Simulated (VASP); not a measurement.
Input of a VASP 6.6.1 run:

File POSCAR:

```
CoSi
1.0
    4.4264574377      0.0000000000      0.0000000000
    0.0000000000      4.4264574377      0.0000000000
    0.0000000000      0.0000000000      4.4264574377
Co Si
4 4
Direct
    0.1445185463      0.1445185463      0.1445185463
    0.3554814537      0.8554814537      0.6445185463
    0.6445185463      0.3554814537      0.8554814537
    0.8554814537      0.6445185463      0.3554814537
    0.8432288412      0.8432288412      0.8432288412
    0.6567711588      0.1567711588      0.3432288412
    0.3432288412      0.6567711588      0.1567711588
    0.1567711588      0.3432288412      0.6567711588
```

The input INCAR.step1:

```
PREC     = Accurate       # precision mode
ENCUT    = 520            # plane-wave cutoff, eV
ISMEAR   = 0              # smearing method
SIGMA    = 0.1            # smearing width, eV
LREAL    = F              # projectors in reciprocal space
LASPH    = T              # aspherical terms in the spheres
NELM     = 80             # most SCF steps
NBANDS   = 36             # bands
GGA      = PE             # functional
ALGO     = Normal         # electronic algorithm
EDIFF    = 1E-4           # SCF threshold, eV
LWAVE    = T              # write WAVECAR
LCHARG   = F              # write CHGCAR
```

File INCAR.step2:

```
PREC     = Accurate       # precision mode
ENCUT    = 520            # plane-wave cutoff, eV
EDIFF    = 1E-7           # SCF threshold, eV
ISMEAR   = 0              # smearing method
SIGMA    = 0.1            # smearing width, eV
LREAL    = F              # projectors in reciprocal space
LASPH    = T              # aspherical terms in the spheres
NELM     = 80             # most SCF steps
ALGO     = Normal         # electronic algorithm
ISIF     = 2              # what is computed and relaxed
LWAVE    = F              # write WAVECAR
LCHARG   = T              # write CHGCAR
METAGGA  = R2SCAN         # meta-GGA
LMIXTAU  = T            
LELF     = T              # ELF
LVHAR    = T            
NBANDS   = 36             # bands
ISTART   = 1
```

File KPOINTS:

```
regular mesh
0
Gamma
  8 8 8
```

Potentials or basis: VASP PAW PBE potentials, release 64 (Co, Si).

Run with:

```bash
$ cat potpaw_PBE.64/Co/POTCAR potpaw_PBE.64/Si/POTCAR > POTCAR
$ cp INCAR.step1 INCAR
$ mpirun -np 1 vasp_std > vasp.out
$ cp INCAR.step2 INCAR
$ mpirun -np 1 vasp_std > vasp.out
```

Q: What does it give for the band gap on the k mesh?

A: Zero (bands 26 and 27 overlap by 0.20 eV).

Q: Estimate the largest force.

A: 0.008 eV/Å.

Forces on the atoms (eV/Å):
```
Co   0.004  0.004  0.004
Co  -0.004 -0.004  0.004
Co   0.004 -0.004 -0.004
Co  -0.004  0.004 -0.004
Si  -0.002 -0.002 -0.002
Si   0.002  0.002 -0.002
Si  -0.002  0.002  0.002
Si   0.002 -0.002  0.002
```

Caveat: the cell stands under tension; the PAW data sets were made with another functional, which shifts forces and pressure a little; the run has no spin polarisation. Spin polarisation is off, so any magnetic state and its effect on volume and gap are missing.

Time and hardware: the r2SCAN single point behind this (8 atoms in its input) needed 7.7 min of wall time on one MPI rank of Intel Xeon Platinum 8259CL (Skylake/Cascade Lake). The host was shared with other jobs.
